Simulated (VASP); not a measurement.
# NaH (Immm) in VASP: a series of runs

NaH is run at these levels: r2SCAN; tasks: single point.

Program: VASP 6.6.1. These are calculated values, not measurements. Logs are shortened: lines on timing, memory, paths and dates and some standing lists are left out, and cuts for length are marked.

**1. The cell of the first run**

Symmetry: Immm, No. 71, orthorhombic system. The conventional cell has a = 3.263 Å, b = 3.517 Å, c = 4.962 Å, α = 90.00°, β = 90.00°, γ = 90.00°. Within 3.3 Å of Na (site symmetry mmm) lie 6 H at 2.40 to 2.48 Å and 2 Na at 3.26 Å. H (site symmetry mmm) has 6 Na at 2.40 to 2.48 Å and 2 H at 3.26 Å within 3.3 Å.

**2. Single point, r2SCAN (engineering shear strain xy -0.0750, normal strain along z +0.0350)**

POSCAR reads:

```
NaH
1.0
   -0.0898886864      2.3970316378      2.4809277451
    2.3970316378     -0.0898886864      2.4809277451
    2.3071429514      2.3071429514      0.0000000000
Na H
1 1
Direct
    0.0000000000      0.0000000000      0.0000000000
    0.5000000000      0.5000000000      0.5000000000
```

INCAR.step1 reads:

```
SYSTEM = NaH
  PREC = Accurate
  ENCUT = 520
  ISMEAR = -1
  SIGMA = 0.2
  LREAL = .FALSE.
  LASPH = .TRUE.
  NELM = 80
  NBANDS = 11
  GGA = PE
  ALGO = Normal
  EDIFF = 1E-4
  LWAVE = .TRUE.
  LCHARG = .FALSE.
```

INCAR.step2 reads:

```
SYSTEM = NaH
  PREC = Accurate
  ENCUT = 520
  EDIFF = 1E-6
  ISMEAR = -1
  SIGMA = 0.2
  LREAL = .FALSE.
  LASPH = .TRUE.
  NELM = 80
  ALGO = Normal
  ISIF = 2
  LWAVE = .FALSE.
  LCHARG = .FALSE.
  METAGGA = R2SCAN
  LMIXTAU = .TRUE.
  NBANDS = 11
  ISTART = 1
```

KPOINTS reads:

```
Automatic mesh
0
G
  8 8 8
  0 0 0
```

Potentials or basis: VASP PAW PBE potentials, release 64 (Na_pv, H).

The run is started by

```
$ cat potpaw_PBE.64/Na_pv/POTCAR potpaw_PBE.64/H/POTCAR > POTCAR
$ cp INCAR.step1 INCAR
$ mpirun -np 1 vasp_std > vasp.out
$ cp INCAR.step2 INCAR
$ mpirun -np 1 vasp_std > vasp.out
```

OUTCAR:

```text
SYSTEM = NaH
   PREC = Accurate
   ENCUT = 520
   EDIFF = 1E-6
   ISMEAR = -1
   LREAL = .FALSE.
   LASPH = .TRUE.
   NELM = 80
   ISIF = 2
   METAGGA = R2SCAN
   ISTART = 1

 ion  position               nearest neighbor table
   1  0.000  0.000  0.000-
   2  0.500  0.500  0.500-

  LATTYP: Found a body centered orthorhombic cell.
 ALAT       =     3.2627928522
 B/A-ratio  =     1.0779220779
 C/A-ratio  =     1.5207387398

  Lattice vectors:

 A1 = (   0.0898886864,  -2.3970316378,  -2.4809277451)
 A2 = (  -0.0898886864,   2.3970316378,  -2.4809277451)
 A3 = (   2.3970316378,  -0.0898886864,   2.4809277451)

Analysis of symmetry for initial positions (statically):
=====================================================================
 Subroutine PRICEL returns:
 Original cell was already a primitive cell.

 Routine SETGRP: Setting up the symmetry group for a
 body centered orthorhombic supercell.

 Subroutine GETGRP returns: Found  8 space group operations
 (whereof  8 operations were pure point group operations)
 out of a pool of  8 trial point group operations.

The static configuration has the point symmetry D_2h.

Analysis of symmetry for dynamics (positions and initial velocities):
=====================================================================
 Subroutine PRICEL returns:
 Original cell was already a primitive cell.

 Routine SETGRP: Setting up the symmetry group for a
 body centered orthorhombic supercell.

 Subroutine GETGRP returns: Found  8 space group operations
 (whereof  8 operations were pure point group operations)
 out of a pool of  8 trial point group operations.

The dynamic configuration has the point symmetry D_2h.

 Subroutine INISYM returns: Found  8 space group operations
 (whereof  8 operations are pure point group operations),
 and found     1 'primitive' translations

----------------------------------------------------------------------------------------

                                     Primitive cell

  volume of cell :      28.4695

  direct lattice vectors                    reciprocal lattice vectors
    -0.089888686  2.397031638  2.480927745    -0.201051877  0.201051877  0.201537510
     2.397031638 -0.089888686  2.480927745     0.201051877 -0.201051877  0.201537510
     2.307142951  2.307142951  0.000000000     0.216718257  0.216718257 -0.201537510

  length of vectors
     3.450919171  3.450919171  3.262792852     0.348512672  0.348512672  0.366811906

  position of ions in fractional coordinates (direct lattice)
     0.000000000  0.000000000  0.000000000
[... 86 lines left out ...]
   POTIM  = 0.5000    time-step for ionic-motion
   TEBEG  =    0.0;   TEEND  =   0.0 temperature during run
   PSTRESS=    0.0 pullay stress
   NELECT =       8.0000    total number of electrons
   NUPDOWN=      -1.0000    fix difference up-down
   EMIN   =  10.00;   EMAX   =-10.00  energy-range for DOS
   EFERMI =   0.00;   METHOD = LEGACY
   ISMEAR =    -1;   SIGMA  =   0.20  broadening in eV -4-tet -1-fermi 0-gaus
   EFERMI_NEDOS =   21; number of points for ismear=-14 and -15
   IALGO  =     38    algorithm
   IMIX   =      4    mixing-type and parameters
     AMIX     =   0.40;   BMIX     =  1.00
     AMIX_MAG =   1.60;   BMIX_MAG =  1.00
  volume/ion in A,a.u.               =      14.23        96.06
  Fermi-wavevector in a.u.,A,eV,Ry     =   1.072288  2.026330 15.643992  1.149801
  Thomas-Fermi vector in A             =   2.208053
   LORBIT       =      0    0 simple, 1 ext, 2 COOP (PROOUT), +10 PAW based schemes
   METAGGA = R2SCAN    functional components
   LHFCALC =     F    Hartree Fock is set to
   AEXX    =    0.0000 exact exchange contribution
   IVDW    =     0    specifies the selected vdW correction
   LEPSILON=     F    determine dielectric tensor
   LRPA    =     F    only Hartree local field effects (RPA)
 non-spin polarized calculation
  energy-cutoff  :      520.00
  volume of cell :       28.47
 maximum number of plane-waves:       784
 NGX is ok and might be reduce to    28

 number of electron       8.0000007 magnetization

 Free energy of the ion-electron system (eV)
  ---------------------------------------------------
  ext. energy  EPLUGINS =         0.00000000
  ---------------------------------------------------
  free energy    TOTEN  =        -7.58464467 eV

  energy without entropy =       -7.58463307  energy(sigma->0) =       -7.58463887

 E-fermi :   0.8526     XC(G=0):  -8.1050

 val. band max:       -1.4245617732   @ k =  -0.2500   0.2500   0.5000
 cond. band min:       2.6510817264   @ k =   0.5000   0.0000   0.0000
 fundamental gap:      4.0756434997
 Fermi energy:         0.8525718689

 k-point     1 :       0.0000    0.0000    0.0000
  band No.  band energies     occupation
      1     -24.4178      2.00000
      2     -24.4121      2.00000
      3     -24.3996      2.00000
      4      -5.0028      2.00000
      5       9.7733      0.00000
      6      14.0000      0.00000
      7      14.8099      0.00000
      8      14.8595      0.00000
      9      15.1818      0.00000
     10      15.8207      0.00000
     11      16.6941      0.00000
[... 309 lines left out ...]
 k-point    24 :       0.2500    0.0000    0.1250
  band No.  band energies     occupation
      1     -24.4390      2.00000
      2     -24.4233      2.00000
      3     -24.4157      2.00000
      4      -4.0813      2.00000
      5       6.8974      0.00000
      6      10.0863      0.00000
      7      12.0597      0.00000
      8      14.5467      0.00000
      9      15.5579      0.00000
     10      18.3846      0.00000
     11      19.4033      0.00000

 [... further k-points ...]

------------------------ aborting loop because EDIFF is reached ----------------------------------------

  FORCE on cell =-STRESS in cart. coord.  units (eV):
  Direction    XX          YY          ZZ          XY          YZ          ZX
  --------------------------------------------------------------------------------------
  -------------------------------------------------------------------------------------
  Total       -0.1023419     -0.1023419     -0.3058065      0.3430952      0.0000000      0.0000000
  in kB       -5.7594838     -5.7594838    -17.2098388     19.3083311      0.0000000      0.0000000
  external PRESSURE =      -9.5762688 kB  Pullay stress =       0.0000000 kB

 VOLUME and BASIS-vectors are now :
 -----------------------------------------------------------------------------
  energy-cutoff  :      520.00
  volume of cell :       28.47
      direct lattice vectors                 reciprocal lattice vectors
    -0.089888686  2.397031638  2.480927745    -0.201051877  0.201051877  0.201537510
     2.397031638 -0.089888686  2.480927745     0.201051877 -0.201051877  0.201537510
     2.307142951  2.307142951  0.000000000     0.216718257  0.216718257 -0.201537510

 POSITION                                       TOTAL-FORCE (eV/Angst)
 -----------------------------------------------------------------------------------
      0.00000      0.00000      0.00000        -0.000000      0.000000     -0.000000
      2.30714      2.30714      2.48093         0.000000     -0.000000      0.000000
 -----------------------------------------------------------------------------------
    total drift:                               -0.000000      0.000000      0.000000

  FREE ENERGIE OF THE ION-ELECTRON SYSTEM (eV)
  ---------------------------------------------------
  free  energy   TOTEN  =        -7.5846446653 eV

  energy  without entropy=       -7.5846330681  energy(sigma->0) =       -7.58463887
```

OSZICAR.step1:

```text
N       E                     dE             d eps       ncg     rms          rms(c)
DAV:   1     0.357068445105E+02    0.35707E+02   -0.45320E+03  2093   0.742E+02
DAV:   2    -0.425106710321E+01   -0.39958E+02   -0.39251E+02  2169   0.189E+02
DAV:   3    -0.549465385977E+01   -0.12436E+01   -0.12419E+01  2567   0.323E+01
DAV:   4    -0.550293878380E+01   -0.82849E-02   -0.82842E-02  2372   0.266E+00
DAV:   5    -0.550301351666E+01   -0.74733E-04   -0.74732E-04  2428   0.259E-01    0.318E+00
DAV:   6    -0.516121569234E+01    0.34180E+00   -0.33348E-01  2405   0.276E+00    0.147E+00
DAV:   7    -0.506879254178E+01    0.92423E-01   -0.32747E-01  2375   0.214E+00    0.355E-01
DAV:   8    -0.507359763118E+01   -0.48051E-02   -0.10217E-02  2267   0.955E-01    0.702E-02
DAV:   9    -0.507350865703E+01    0.88974E-04   -0.12255E-03  2534   0.364E-01    0.235E-02
DAV:  10    -0.507349514951E+01    0.13508E-04   -0.63778E-05  1370   0.512E-02
   1 F= -.50734951E+01 E0= -.50734724E+01  d E =-.454416E-04
```

It took 1.7 min on 1 thread of AMD EPYC 7R13 (Zen 3), shared host; peak memory 0.13 GiB.

What came out:

```
Free energy            : -7.5846 eV
Pressure               : -1.0 GPa
Band gap on the k mesh : 4.08 eV (least direct gap 5.12 eV)
```

Caveat: the cell differs from its parent crystal (engineering shear strain xy -0.0750, normal strain along z +0.0350); the PAW data sets were made with another functional, which shifts forces and pressure a little.

**3. Single point, r2SCAN (engineering shear strain xy -0.2250, normal strain along z +0.0525)**

POSCAR reads:

```
NaH
1.0
   -0.2696660593      2.3970316378      2.5228757988
    2.3970316378     -0.2696660593      2.5228757988
    2.1273655785      2.1273655785      0.0000000000
Na H
1 1
Direct
    0.0000000000      0.0000000000      0.0000000000
    0.5000000000      0.5000000000      0.5000000000
```

INCAR.step1 reads:

```
SYSTEM = NaH
PREC = Accurate ; ENCUT = 520
ISMEAR = -1 ; SIGMA = 0.2
LREAL = .FALSE. ; LASPH = .TRUE.
NELM = 100 ; NBANDS = 11
GGA = PE ; ALGO = Normal
EDIFF = 1E-4 ; LWAVE = .TRUE.
LCHARG = .FALSE.
```

INCAR.step2 reads:

```
SYSTEM = NaH
PREC = Accurate ; ENCUT = 520
EDIFF = 1E-7 ; ISMEAR = -1
SIGMA = 0.2 ; LREAL = .FALSE.
LASPH = .TRUE. ; NELM = 100
ALGO = Normal ; ISIF = 2
LWAVE = .FALSE. ; LCHARG = .TRUE.
METAGGA = R2SCAN ; LMIXTAU = .TRUE.
LELF = .TRUE. ; LVHAR = .TRUE.
NBANDS = 11 ; ISTART = 1
```

KPOINTS is that of step 2.

Potentials or basis: VASP PAW PBE potentials, release 64 (Na_pv, H).

The run is started by

```
$ cat potpaw_PBE.64/Na_pv/POTCAR potpaw_PBE.64/H/POTCAR > POTCAR
$ cp INCAR.step1 INCAR
$ mpirun -np 1 vasp_std > vasp.out
$ cp INCAR.step2 INCAR
$ mpirun -np 1 vasp_std > vasp.out
```

Wall time 2.3 min (1 thread of AMD EPYC 7R13 (Zen 3), shared host); peak memory 0.13 GiB.

It converged, with:

- Free energy: -7.4738 eV
- Pressure: -1.0 GPa
- Band gap on the k mesh: 3.41 eV (least direct gap 4.93 eV)

Stress tensor (GPa, compression positive):
```
 0.01  5.95  0.00
 5.95  0.01  0.00
 0.00  0.00 -3.15
```

Levels at points of the mesh, in eV from the valence-band top:
```tsv
k point	band 1	band 2	band 3	band 4	band 5	band 6	band 7	band 8	band 9
(0.00, 0.00, 0.00)	-23.36	-23.36	-23.33	-3.77	10.35	13.60	14.38	14.80	16.62
(0.50, 0.00, 0.00)	-23.41	-23.36	-23.34	-1.53	3.41	11.56	12.89	16.73	18.06
(0.50, 0.50, 0.00)	-23.43	-23.37	-23.36	-0.66	4.41	8.84	9.52	14.66	14.86
(0.00, 0.00, 0.50)	-23.51	-23.38	-23.32	-0.46	4.83	10.61	12.15	13.33	15.72
(0.50, 0.00, 0.50)	-23.50	-23.38	-23.34	-0.13	5.26	10.30	10.92	10.99	12.49
```

Caveat: the cell differs from its parent crystal (engineering shear strain xy -0.2250, normal strain along z +0.0525); the PAW data sets were made with another functional, which shifts forces and pressure a little. A k mesh can miss the band edges.
